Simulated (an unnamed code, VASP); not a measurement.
# C in VASP and in the unnamed code

Contents of INCAR:

```
SYSTEM = C
ALGO = Normal
EDIFF = 1E-7
EDIFFG = -0.04
ENCUT = 600
GGA = PE
IBRION = 2
ISIF = 3
ISMEAR = 0
LASPH = .TRUE.
LCHARG = .FALSE.
LREAL = .FALSE.
LWAVE = .FALSE.
NELM = 80
NSW = 90
PREC = Accurate
SIGMA = 0.1
```

File KPOINTS:

```
k-points
0
G
  8 8 4
  0 0 0
```

The input POSCAR:

```
C
1.0
    1.1881884100     -1.7012909400      0.0000000000
    1.1881884100      1.7012909400      0.0000000000
    0.0000000000      0.0000000000      4.8843480900
C
3
Direct
    0.5000000000      0.5000000000      0.6905752200
    0.5000000000      0.5000000000      0.3094247800
    0.0000000000      0.0000000000      0.5000000000
```

Input for the unnamed code:

```yaml
crystal:
  lattice:
    - [1.18818841, -1.70129094, 0.0]
    - [1.18818841, 1.70129094, 0.0]
    - [0.0, 0.0, 4.88434809]
  atoms:
    - { symbol: C, position: [0.5, 0.5, 0.69057522] }
    - { symbol: C, position: [0.5, 0.5, 0.30942478] }
    - { symbol: C, position: [0.0, 0.0, 0.5] }
basis:
  ecutwfc: 420
kpoints:
  mp_grid: { grid: [8, 8, 4] }
hamiltonian:
  xc: pbe
scf:
  occupations: { method: gaussian, width: 0.1 }
  lower_state_search: "off"
output:
  forces: true
  stress: true
  eigenvalues: true
relax:
  adjacent_minimum: "off"
  f_tol: 0.04
  max_steps: 70
  cell: { stress_tol: 0.4 }
```

Alike in both runs: task relaxation of cell and atoms; functional PBE; k mesh 8 × 8 × 4; occupations gaussian, width 0.1 eV; no spin polarisation.

```csv
,VASP,unnamed code
version,VASP 6.6.1,unnamed code
potentials or method,"VASP PAW PBE potentials, release 64 (C), cutoff 600 eV","scalar-relativistic, plane waves, PAW"
valence electrons in the cell,12,12
```

|  | VASP | unnamed code | unnamed code less VASP |
| --- | --- | --- | --- |
| gap on the k mesh at the Fermi level, each at its own relaxed structure (eV) | none | none | - |
| relaxed volume (Å³/atom) | 9.95 | 9.99 | +0.039 |
| relaxed cell length with the largest relative difference (Å) | 2.895 | 3.907 | +1.0122 |

A gap of «none» marks a metal or a gap that the smearing closes. One of these differences is far larger than is usual between the two programs; its cause wasn't traced.

The k mesh is coarse, so the values compare programs but aren't converged. Noted on VASP's run: the volume moved by over 15 %.

Cost of the runs:

- unnamed code: 50 s of wall time on 1 thread of an Arm Neoverse V2, started by `dft run input.yaml --threads 1 --pin off --max-ram 2560MiB --backend cpu --events-out ev --progress --plain --runs-dir out`.

Each run was timed once on a shared host, so it is rough. The unnamed code's time covers its whole relaxation, of 49 steps. The unnamed code was a development build. These times show the scale of the cost.
